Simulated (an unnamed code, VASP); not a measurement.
BPd4: VASP beside the unnamed code

```
B Pd
1.0
     2.89203    0.00000    0.00000
     0.00000    4.36501    0.00000
     0.00000    0.00000    5.85632
B Pd
1 4
Cartesian
  1.4460 0.0000 5.0553
  1.4460 2.1825 5.0807
  0.0000 2.1825 1.9277
  0.0000 0.0000 3.6278
  1.4460 0.0000 1.1571
```

Alike in both runs: task single point; functional PBE; k mesh 6 × 4 × 4; occupations gaussian, width 0.1 eV; no spin polarisation.

|  | VASP | unnamed code |
| --- | --- | --- |
| version | VASP 6.6.1 | unnamed code |
| potentials or method | VASP PAW PBE potentials, release 64 (B, Pd_sv_GW) | scalar-relativistic, plane waves, PAW |
| plane-wave cutoff (eV) | 630 | 420 |
| valence electrons in the cell | 75 | 75 |

|  | VASP | unnamed code | unnamed code less VASP |
| --- | --- | --- | --- |
| gap on the k mesh at the Fermi level (eV) | none | none | - |
| pressure (GPa) | -1.7 | -1.3 | +0.37 |
| traceless stress, the component that is largest in VASP (GPa) | -0.81 | -0.79 | +0.015 |
| rms of the force components (eV/Å) | 0.087 | 0.091 | +0.0040 |

Atom by atom the forces differ by 0.006 eV/Å (rms over components). A gap of «none» marks a metal or a gap that the smearing closes. The functional is the same, so the differences come from potentials, cutoffs and numerics.

The k mesh is coarse, so the values compare programs but aren't converged.

Cost of the runs:

- unnamed code: 4.1 s of wall time on 1 thread (processor not recorded), started by `dft run input.yaml --threads 1 --pin off --max-ram 1331MiB --backend cpu --events-out ev --progress --plain --runs-dir out`.

Each time is that of a single run on a shared host, so it is rough. A run may also have computed things that aren't shown. The unnamed code was a development build.
